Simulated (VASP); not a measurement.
A run of VASP 6.6.1 is set up as follows.

File INCAR:

```
PREC = Accurate ; ENCUT = 500
EDIFF = 1E-6 ; ISMEAR = 0
SIGMA = 0.1 ; LREAL = F
LASPH = T ; NELM = 120
ALGO = Normal ; ISIF = 2
LWAVE = F ; LCHARG = F
GGA = PE ; NBANDS = 20
GGA_COMPAT = F
```

The input KPOINTS:

```
regular mesh
0
Gamma
  6 6 4
```

The input POSCAR:

```
HfSi2B2
1.0
    4.7744251500      0.0000000000      0.0000000000
   -2.3872125700      4.1347734700      0.0000000000
    0.0000000000      0.0000000000      3.9221691500
Hf Si B
1 2 2
Direct
    0.0000000000      0.0000000000      0.0000000000
    0.6666666700      0.3333333300      0.0000000000
    0.6666666700      0.3333333300      0.5000000000
    0.3333333300      0.6666666700      0.2687913800
    0.3333333300      0.6666666700      0.7312086200
```

Potentials or basis: VASP PAW PBE potentials, release 64 (Hf_pv, Si, B).

The run is started by

```console
$ cat potpaw_PBE.64/Hf_pv/POTCAR potpaw_PBE.64/Si/POTCAR potpaw_PBE.64/B/POTCAR > POTCAR
$ mpirun -np 1 vasp_std > vasp.out
```

**Question.** Predict the largest force.

**Answer.** 0.407 eV/Å.

**Question.** What does it give for the pressure?

**Answer.** -0.9 GPa.

Forces on the atoms (eV/Å):
```
Hf   0.000  0.000  0.000
Si   0.000  0.000  0.000
Si   0.000  0.000  0.000
B    0.000  0.000 -0.407
B    0.000  0.000  0.407
```

Caveat: the k points lie up to 0.40 Å⁻¹ apart, too coarse for converged energies and pressures of a metal.

Time and hardware: the PBE single point behind this (5 atoms in its input) needed 30 s of wall time on one MPI rank of Intel Xeon 8481C. The host was shared, so the time is rough.
